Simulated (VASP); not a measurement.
Here is a VASP 6.6.1 calculation.

The input INCAR:

```
  PREC = Accurate
  ENCUT = 600
  EDIFF = 1E-7
  ISMEAR = 0
  SIGMA = 0.1
  LREAL = False
  LASPH = True
  NELM = 60
  ALGO = Normal
  ISIF = 3
  LWAVE = False
  LCHARG = False
  GGA = PE
  IBRION = 2
  NSW = 100
  EDIFFG = -0.01
```

KPOINTS

```
Automatic mesh
0
Gamma
  8 8 8
```

POSCAR

```
CoSi8Ni3
1.0
    5.4096442000      0.0000000000      0.0000000000
    0.0000000000      5.4096442000      0.0000000000
    0.0000000000      0.0000000000      5.4096442000
Co Si Ni
1 8 3
Direct
    0.5000000000      0.5000000000      0.5000000000
    0.7480230000      0.2519770000      0.2519770000
    0.2519770000      0.2519770000      0.7480230000
    0.7480230000      0.7480230000      0.7480230000
    0.2519770000      0.7480230000      0.2519770000
    0.2519770000      0.7480230000      0.7480230000
    0.7480230000      0.7480230000      0.2519770000
    0.2519770000      0.2519770000      0.2519770000
    0.7480230000      0.2519770000      0.7480230000
    0.5000000000      0.0000000000      0.0000000000
    0.0000000000      0.0000000000      0.5000000000
    0.0000000000      0.5000000000      0.0000000000
```

Potentials or basis: VASP PAW PBE potentials, release 64 (Co, Si, Ni).

Command:

```sh
$ cat potpaw_PBE.64/Co/POTCAR potpaw_PBE.64/Si/POTCAR potpaw_PBE.64/Ni/POTCAR > POTCAR
$ mpirun -np 1 vasp_std > vasp.out
```

Problem. Predict the band gap on the k mesh.

Solution. Zero (an odd number of electrons rules out a gap without spin polarisation).

Final structure:
```
CELL_PARAMETERS angstrom
5.40964 0.00000 0.00000
0.00000 5.40964 0.00000
0.00000 0.00000 5.40964
ATOMIC_POSITIONS crystal
Co 0.50000 0.50000 0.50000
Si 0.74802 0.25198 0.25198
Si 0.25198 0.25198 0.74802
Si 0.74802 0.74802 0.74802
Si 0.25198 0.74802 0.25198
Si 0.25198 0.74802 0.74802
Si 0.74802 0.74802 0.25198
Si 0.25198 0.25198 0.25198
Si 0.74802 0.25198 0.74802
Ni 0.50000 0.00000 0.00000
Ni 0.00000 0.00000 0.50000
Ni 0.00000 0.50000 0.00000
```

Caveat: the run has no spin polarisation. Spin polarisation is off, so any magnetic state and its effect on volume and gap are missing.

Run time: the PBE cell relaxation behind this (12 atoms in its input) took 11 min of wall time on one MPI rank of Intel Xeon 8259CL. The host was shared with other jobs.
